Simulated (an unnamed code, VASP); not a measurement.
**InSbH2 in VASP and in the unnamed code**

```
In Sb H
1.0
     4.64532    0.00000    0.00000
    -2.32266    4.02297    0.00000
     0.00000    0.00000   18.77456
In Sb H
1 1 2
Direct
  0.33333 0.66667 0.25431
  0.66667 0.33333 0.21305
  0.32936 0.66468 0.32941
  0.67064 0.33532 0.32941
```

Alike in both runs: task single point; functional PBE; dispersion D3(BJ); k mesh 6 × 6 × 1; occupations gaussian, width 0.05 eV; no spin polarisation.

|  | VASP | unnamed code |
| --- | --- | --- |
| version | VASP 6.6.1 | unnamed code |
| potentials or method | VASP PAW PBE potentials, release 64 (In_d, Sb, H), cutoff 400 eV | scalar-relativistic, plane waves, PAW |
| valence electrons in the cell | 20 | 30 |

|  | VASP | unnamed code | unnamed code less VASP |
| --- | --- | --- | --- |
| gap on the k mesh at the Fermi level (eV) | 1.12 | 1.11 | -0.006 |
| least direct gap on the mesh (eV) | 1.12 | 1.11 | -0.006 |
| rms of the force components (eV/Å) | 2.869 | 3.002 | +0.1334 |

Atom by atom the forces differ by 0.138 eV/Å (rms over components). VASP's potentials hold 20 valence electrons a cell and the unnamed code's 30, so a difference there can come from the potentials and not from the codes. The unnamed code's warnings: structure snapped to symmetry.

Spin-orbit coupling is off throughout.

Time and hardware:

|  | VASP | unnamed code |
| --- | --- | --- |
| wall time | not given | 7.3 s |
| run on | 1 core | 1 thread |
| processor | Intel Xeon 6975P-C (Granite Rapids) | Intel Xeon Platinum 8488C (Sapphire Rapids) |
| launch command | `mpirun -np 1 vasp_std > vasp.out` | `dft run input.yaml --threads 1 --pin off --max-ram 3072MiB --backend cpu --events-out ev --progress --plain --runs-dir out` |

Each time is that of a single run on a shared host, so it is rough. A time includes anything else that the run computed. The unnamed code was a development build. These times show the scale of the cost.
